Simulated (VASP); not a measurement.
# Au (Im-3m) in VASP: single point with r2SCAN

Aim: the single point of Au with r2SCAN.

All numbers are computed with VASP 6.6.1; they aren't measurements. Logs are shortened: lines on timing, memory, paths and dates and some standing lists are left out, and cuts for length are marked.

## Step 1: The cell of the first run

The structure is cubic, space group Im-3m (No. 229). Conventional cell: a = 3.149 Å, b = 3.149 Å, c = 3.149 Å, α = 90.00°, β = 90.00°, γ = 90.00°. Au (site symmetry m-3m) has 14 Au at 2.73 to 3.15 Å within 3.6 Å.

This isn't the form of Au at room conditions, which is fcc.

## Step 2: Single point, r2SCAN

POSCAR

```
Au
1.0
   -1.5744055500      1.5744055500      1.5744055500
    1.5744055500     -1.5744055500      1.5744055500
    1.5744055500      1.5744055500     -1.5744055500
Au
1
Direct
    0.0000000000      0.0000000000      0.0000000000
```

INCAR.step1

```
PREC = Accurate
ENCUT = 550
ISMEAR = -1
SIGMA = 0.15
LREAL = False
LASPH = True
NELM = 120
NBANDS = 12
GGA = PE
ALGO = Normal
EDIFF = 1E-5
LWAVE = True
LCHARG = False
GGA_COMPAT = False
```

INCAR.step2

```
PREC = Accurate
ENCUT = 550
EDIFF = 1E-6
ISMEAR = -1
SIGMA = 0.15
LREAL = False
LASPH = True
NELM = 120
ALGO = Normal
ISIF = 2
LWAVE = False
LCHARG = False
METAGGA = R2SCAN
LMIXTAU = True
NBANDS = 12
ISTART = 1
GGA_COMPAT = False
```

KPOINTS

```
Automatic mesh
0
Gamma
  20 20 20
```

Potentials or basis: VASP PAW PBE potentials, release 64 (Au).

The run is started by

```
$ cat potpaw_PBE.64/Au/POTCAR > POTCAR
$ cp INCAR.step1 INCAR
$ mpirun -np 1 vasp_std > vasp.out
$ cp INCAR.step2 INCAR
$ mpirun -np 1 vasp_std > vasp.out
```

OUTCAR:

```text
PREC = Accurate
   ENCUT = 550
   EDIFF = 1E-6
   ISMEAR = -1
   LREAL = False
   LASPH = True
   NELM = 120
   ISIF = 2
   METAGGA = R2SCAN
   ISTART = 1

 ion  position               nearest neighbor table
   1  0.000  0.000  0.000-

  LATTYP: Found a body centered cubic cell.
 ALAT       =     3.1488111000

  Lattice vectors:

 A1 = (  -1.5744055500,   1.5744055500,   1.5744055500)
 A2 = (   1.5744055500,  -1.5744055500,   1.5744055500)
 A3 = (   1.5744055500,   1.5744055500,  -1.5744055500)

Analysis of symmetry for initial positions (statically):
=====================================================================
 Subroutine PRICEL returns:
 Original cell was already a primitive cell.

 Routine SETGRP: Setting up the symmetry group for a
 body centered cubic supercell.

 Subroutine GETGRP returns: Found 48 space group operations
 (whereof 48 operations were pure point group operations)
 out of a pool of 48 trial point group operations.

The static configuration has the point symmetry O_h .

Analysis of symmetry for dynamics (positions and initial velocities):
=====================================================================
 Subroutine PRICEL returns:
 Original cell was already a primitive cell.

 Routine SETGRP: Setting up the symmetry group for a
 body centered cubic supercell.

 Subroutine GETGRP returns: Found 48 space group operations
 (whereof 48 operations were pure point group operations)
 out of a pool of 48 trial point group operations.

The dynamic configuration has the point symmetry O_h .

 Subroutine INISYM returns: Found 48 space group operations
 (whereof 48 operations are pure point group operations),
 and found     1 'primitive' translations

----------------------------------------------------------------------------------------

                                     Primitive cell

  volume of cell :      15.6102

  direct lattice vectors                    reciprocal lattice vectors
    -1.574405550  1.574405550  1.574405550     0.000000000  0.317580181  0.317580181
     1.574405550 -1.574405550  1.574405550     0.317580181  0.000000000  0.317580181
     1.574405550  1.574405550 -1.574405550     0.317580181  0.317580181  0.000000000

  length of vectors
     2.726950404  2.726950404  2.726950404     0.449126200  0.449126200  0.449126200

  position of ions in fractional coordinates (direct lattice)
     0.000000000  0.000000000  0.000000000

  ion indices of the primitive-cell ions
   primitive index   ion index
                 1           1

----------------------------------------------------------------------------------------

 KPOINTS: Automatic mesh

Automatic generation of k-mesh.
 Grid dimensions read from file:
 generate k-points for:   20   20   20

 Generating k-lattice:

  Cartesian coordinates                     Fractional coordinates (reciprocal lattice)
     0.000000000  0.015879009  0.015879009     0.050000000  0.000000000  0.000000000
     0.015879009  0.000000000  0.015879009     0.000000000  0.050000000  0.000000000
     0.015879009  0.015879009  0.000000000     0.000000000  0.000000000  0.050000000

  Length of vectors
     0.022456310  0.022456310  0.022456310

  Shift w.r.t. Gamma in fractional coordinates (k-lattice)
     0.000000000  0.000000000  0.000000000

 Subroutine IBZKPT returns following result:
 ===========================================

 Found    256 irreducible k-points:

 Following reciprocal coordinates:
            Coordinates               Weight
  0.000000  0.000000  0.000000      1.000000
  0.050000  0.000000  0.000000     12.000000
  0.100000  0.000000  0.000000     12.000000
  0.150000  0.000000  0.000000     12.000000
  0.200000  0.000000  0.000000     12.000000
  0.250000  0.000000  0.000000     12.000000
[... 16 lines left out ...]
  0.200000  0.100000 -0.000000     48.000000
  0.250000  0.100000  0.000000     48.000000
 [... further k-points ...]
   k-points           NKPTS =    256   k-points in BZ     NKDIM =    256   number of bands    NBANDS=     12
   number of dos      NEDOS =    301   number of ions     NIONS =      1
   total plane-waves  NPLWV =  13824
   dimension x,y,z NGX =    24 NGY =   24 NGZ =   24
   dimension x,y,z NGXF=    48 NGYF=   48 NGZF=   48
   ions per type =               1
   NGX,Y,Z   is equivalent  to a cutoff of  14.63, 14.63, 14.63 a.u.
   NGXF,Y,Z  is equivalent  to a cutoff of  29.26, 29.26, 29.26 a.u.
 SYSTEM =  unknown system
   PREC   = accura    normal or accurate (medium, high low for compatibility)
   ISTART =      1    job   : 0-new  1-cont  2-samecut
   ICHARG =      0    charge: 1-file 2-atom 10-const
   ISPIN  =      1    spin polarized calculation?
   LNONCOLLINEAR =      F non collinear calculations
   LSORBIT =      F    spin-orbit coupling
   LASPH  =      T    aspherical Exc in radial PAW
   ENCUT  =  550.0 eV  40.42 Ry    6.36 a.u.   5.21  5.21  5.21*2*pi/ulx,y,z
   NELM   =    120;   NELMIN=  2; NELMDL=  0     # of ELM steps
   EDIFF  = 0.1E-05   stopping-criterion for ELM
   LREAL  =      F    real-space projection
   EDIFFG = 0.1E-04   stopping-criterion for IOM
   NSW    =      0    number of steps for IOM
   IBRION =     -1    ionic relax: 0-MD 1-quasi-New 2-CG
   NFREE  =      0    steps in history (QN), initial steepest desc. (CG)
   ISIF   =      2    stress and relaxation
   ISYM   =      2    0-nonsym 1-usesym 2-fastsym
   POTIM  = 0.5000    time-step for ionic-motion
   TEBEG  =    0.0;   TEEND  =   0.0 temperature during run
   PSTRESS=    0.0 pullay stress
   NELECT =      11.0000    total number of electrons
   NUPDOWN=      -1.0000    fix difference up-down
   EMIN   =  10.00;   EMAX   =-10.00  energy-range for DOS
   EFERMI =   0.00;   METHOD = LEGACY
   ISMEAR =    -1;   SIGMA  =   0.15  broadening in eV -4-tet -1-fermi 0-gaus
   EFERMI_NEDOS =   21; number of points for ismear=-14 and -15
   IALGO  =     38    algorithm
   IMIX   =      4    mixing-type and parameters
     AMIX     =   0.40;   BMIX     =  1.00
     AMIX_MAG =   1.60;   BMIX_MAG =  1.00
  volume/ion in A,a.u.               =      15.61       105.34
  Fermi-wavevector in a.u.,A,eV,Ry     =   1.456808  2.752969 28.875520  2.122291
  Thomas-Fermi vector in A             =   2.573683
   LORBIT       =      0    0 simple, 1 ext, 2 COOP (PROOUT), +10 PAW based schemes
   METAGGA = R2SCAN    functional components
   LHFCALC =     F    Hartree Fock is set to
   AEXX    =    0.0000 exact exchange contribution
   IVDW    =     0    specifies the selected vdW correction
   LEPSILON=     F    determine dielectric tensor
   LRPA    =     F    only Hartree local field effects (RPA)
 non-spin polarized calculation
  energy-cutoff  :      550.00
  volume of cell :       15.61
 maximum number of plane-waves:       470
 NGX is ok and might be reduce to    24

 number of electron      11.0000001 magnetization

 Free energy of the ion-electron system (eV)
  ---------------------------------------------------
  ext. energy  EPLUGINS =         0.00000000
  ---------------------------------------------------
  free energy    TOTEN  =       -50.43755241 eV

  energy without entropy =      -50.42122619  energy(sigma->0) =      -50.42938930

 E-fermi :  10.9032     XC(G=0): -14.2600

 val. band max:       10.8172853043   @ k =  -0.4000   0.4000   0.2000
 cond. band min:      10.9839144363   @ k =   0.4000   0.1000  -0.0000
 fundamental gap:      0.1666291320
 Fermi energy:        10.9031647716

 k-point     1 :       0.0000    0.0000    0.0000
  band No.  band energies     occupation
      1      -0.2264      2.00000
      2       5.1792      2.00000
      3       5.1792      2.00000
      4       5.1792      2.00000
      5       7.4632      2.00000
      6       7.4632      2.00000
      7      28.2741      0.00000
      8      28.2741      0.00000
      9      28.2741      0.00000
     10      37.9280      0.00000
     11      37.9280      0.00000
     12      37.9280      0.00000

 k-point     2 :       0.0500    0.0000    0.0000
  band No.  band energies     occupation
      1      -0.1219      2.00000
      2       5.1432      2.00000
      3       5.1822      2.00000
      4       5.2573      2.00000
      5       7.4181      2.00000
      6       7.4655      2.00000
      7      28.3104      0.00000
      8      28.3136      0.00000
      9      28.4159      0.00000
     10      36.1684      0.00000
     11      36.5304      0.00000
     12      37.5802      0.00000

 k-point     3 :       0.1000    0.0000    0.0000
  band No.  band energies     occupation
      1       0.1844      2.00000
      2       5.0402      2.00000
      3       5.1882      2.00000
      4       5.4883      2.00000
      5       7.3036      2.00000
      6       7.4730      2.00000
      7      28.2970      0.00000
      8      28.3671      0.00000
      9      28.8326      0.00000
     10      34.6589      0.00000
     11      34.7317      0.00000
     12      36.5949      0.00000

 k-point     4 :       0.1500    0.0000    0.0000
  band No.  band energies     occupation
      1       0.6670      2.00000
      2       4.8837      2.00000
      3       5.1953      2.00000
      4       5.8624      2.00000
      5       7.1736      2.00000
      6       7.4876      2.00000
      7      27.8116      0.00000
      8      28.2303      0.00000
      9      29.4987      0.00000
     10      33.3230      0.00000
     11      33.7544      0.00000
     12      35.1380      0.00000

 k-point     5 :       0.2000    0.0000    0.0000
  band No.  band energies     occupation
      1       1.2683      2.00000
      2       4.6929      2.00000
      3       5.2315      2.00000
      4       6.3618      2.00000
      5       7.0882      2.00000
      6       7.5114      2.00000
      7      26.4139      0.00000
      8      27.6958      0.00000
      9      30.3725      0.00000
     10      32.8483      0.00000
     11      33.4210      0.00000
     12      33.6853      0.00000
[... 228 lines left out ...]
      1       0.9483      2.00000
      2       4.8982      2.00000
      3       5.0232      2.00000
      4       6.1606      2.00000
      5       7.0745      2.00000
      6       7.5362      2.00000
      7      27.7333      0.00000
      8      28.0782      0.00000
      9      29.3747      0.00000
     10      31.7856      0.00000
     11      33.7586      0.00000
     12      35.7902      0.00000

 k-point    22 :       0.1500    0.1000   -0.0000
  band No.  band energies     occupation
      1       1.5381      2.00000
      2       4.7424      2.00000
      3       4.9746      2.00000
      4       6.7161      2.00000
      5       6.9829      2.00000
      6       7.5899      2.00000
      7      26.4836      0.00000
      8      27.2390      0.00000
      9      29.9362      0.00000
     10      30.5802      0.00000
     11      33.8772      0.00000
     12      35.9507      0.00000

 k-point    23 :       0.2000    0.1000   -0.0000
  band No.  band energies     occupation
      1       2.1400      2.00000
      2       4.5476      2.00000
      3       5.0558      2.00000
      4       6.9636      2.00000
      5       7.3782      2.00000
      6       7.6628      2.00000
      7      24.3815      0.00000
      8      26.4514      0.00000
      9      29.2856      0.00000
     10      30.9078      0.00000
     11      34.6116      0.00000
     12      35.9669      0.00000

 k-point    24 :       0.2500    0.1000    0.0000
  band No.  band energies     occupation
      1       2.5748      2.00000
      2       4.3560      2.00000
      3       5.4002      2.00000
      4       7.0329      2.00000
      5       7.6670      2.00000
      6       8.2032      2.00000
      7      22.0982      0.00000
      8      25.6104      0.00000
      9      28.1738      0.00000
     10      31.8524      0.00000
     11      35.4150      0.00000
     12      36.0387      0.00000

 [... further k-points ...]
[... 5 lines left out ...]
  --------------------------------------------------------------------------------------
  -------------------------------------------------------------------------------------
  Total        2.5787196      2.5787196      2.5787196     -0.0000000      0.0000000     -0.0000000
  in kB      264.6700978    264.6700978    264.6700978     -0.0000000      0.0000000     -0.0000000
  external PRESSURE =     264.6700978 kB  Pullay stress =       0.0000000 kB

 VOLUME and BASIS-vectors are now :
 -----------------------------------------------------------------------------
  energy-cutoff  :      550.00
  volume of cell :       15.61
      direct lattice vectors                 reciprocal lattice vectors
    -1.574405550  1.574405550  1.574405550     0.000000000  0.317580181  0.317580181
     1.574405550 -1.574405550  1.574405550     0.317580181  0.000000000  0.317580181
     1.574405550  1.574405550 -1.574405550     0.317580181  0.317580181  0.000000000

 POSITION                                       TOTAL-FORCE (eV/Angst)
 -----------------------------------------------------------------------------------
      0.00000      0.00000      0.00000         0.000000     -0.000000      0.000000
 -----------------------------------------------------------------------------------
    total drift:                               -0.000000      0.000000     -0.000000

  FREE ENERGIE OF THE ION-ELECTRON SYSTEM (eV)
  ---------------------------------------------------
  free  energy   TOTEN  =       -50.4375524110 eV

  energy  without entropy=      -50.4212261920  energy(sigma->0) =      -50.42938930
```

Run time: 89 s. Hardware: 1 thread of Intel Xeon 8481C, shared host; peak memory 0.19 GiB.

Results:

```yaml
Free_energy: -50.4376 eV
Pressure: 26.5 GPa
Band_gap_on_the_k_mesh: zero (an odd number of electrons rules out a gap without spin polarisation)
```

Levels at points of the mesh, in eV from the Fermi level:
```
           k point  band 3  band 4  band 5  band 6  band 7  band 8  band 9  band 10
(0.00, 0.00, 0.00)   -5.72   -5.72   -3.44   -3.44   17.37   17.37   17.37    27.02
(0.50, 0.00, 0.00)   -3.60   -3.19   -1.53   -0.92    4.26   13.10   15.20    24.21
(0.50, 0.50, 0.50)   -2.00   -2.00   -2.00    6.73    6.73    6.73   11.31    17.77
```

Caveat: the cell stands under pressure; the PAW data sets were made with another functional, which shifts forces and pressure a little; spin-orbit coupling is left out, which moves the levels of the heavy elements.

The gap in the log of VASP goes by the Fermi energy; the results here count the filled bands.